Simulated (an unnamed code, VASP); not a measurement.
MoS2: VASP beside the unnamed code

Contents of INCAR:

```
SYSTEM = MoS2
  ALGO = Normal
  EDIFF = 1E-7
  EDIFFG = -0.01
  ENCUT = 600
  GGA = PE
  IBRION = 2
  ISIF = 3
  ISMEAR = -1
  LASPH = .TRUE.
  LCHARG = .FALSE.
  LREAL = .FALSE.
  LWAVE = .FALSE.
  NELM = 100
  NSW = 80
  PREC = Accurate
  SIGMA = 0.05
```

KPOINTS

```
k-points
0
G
  6 6 5
  0 0 0
```

POSCAR

```
MoS2
1.0
    3.1479925200     -1.9297820300      0.0000000000
    3.1479925200      1.9297820300      0.0000000000
   -0.0030992400      0.0000000000      4.4393295900
Mo S
1 2
Direct
    0.0000000000      0.0000000000      0.0000000000
    0.6879000000      0.6879000000      0.2889000000
    0.3121000000      0.3121000000      0.7111000000
```

input.yaml

```yaml
crystal:
  lattice:
    - [3.14799252, -1.92978203, 0.0]
    - [3.14799252, 1.92978203, 0.0]
    - [-0.00309924, 0.0, 4.43932959]
  atoms:
    - { symbol: Mo, position: [0.0, 0.0, 0.0] }
    - { symbol: S, position: [0.6879, 0.6879, 0.2889] }
    - { symbol: S, position: [0.3121, 0.3121, 0.7111] }
kpoints:
  mp_grid: { grid: [6, 6, 5] }
scf:
  occupations: { method: fermi_dirac, width: 0.05 }
hamiltonian:
  xc: pbe
  pseudopotentials: { kind: all_electron, lapw: { basis_error: 0.002 } }
output:
  forces: true
  stress: true
relax:
  f_tol: 0.01
  max_steps: 60
  cell: {}
```

Alike in both runs: task relaxation of cell and atoms; functional PBE; k mesh 6 × 6 × 5; occupations fermi-dirac, width 0.05 eV; no spin polarisation.

```csv
,VASP,unnamed code
version,VASP 6.6.1,unnamed code
potentials or method,"VASP PAW PBE potentials, release 64 (Mo_sv, S), cutoff 600 eV","all-electron LAPW, scalar-relativistic"
```

VASP gave:

```
relaxed volume (Å³/atom)                                     : 19.49
relaxed cell length with the largest relative difference (Å) : 6.574
```

**Question.** Estimate the unnamed code's values.

**Answer.** Relaxed volume (Å³/atom): 20.94; relaxed cell length with the largest relative difference (Å): 7.089.

One of these differences is far larger than is usual between the two programs; its cause wasn't traced. The unnamed code ran all-electron here, and VASP with PAW potentials.

Noted on the unnamed code's run: the k mesh is thin for a metal, which can move the energy by tens of meV per atom; the volume moved by over 15 %.

How long it took:

|  | VASP | unnamed code |
| --- | --- | --- |
| wall time | not given | 168 s |
| run on | 1 core | 2 threads |
| processor | Intel Xeon 8259CL | Intel Xeon at 2.7 GHz |
| launch command | `mpirun -np 1 vasp_std > vasp.out` | `dft run input.yaml --threads 2 --pin off --max-ram 6144MiB --backend cpu --events-out ev --progress --plain --runs-dir out` |

Each time is that of a single run on a host shared with other jobs, which can slow it. The unnamed code's time covers its whole relaxation, of 21 steps. The unnamed code was a development build.
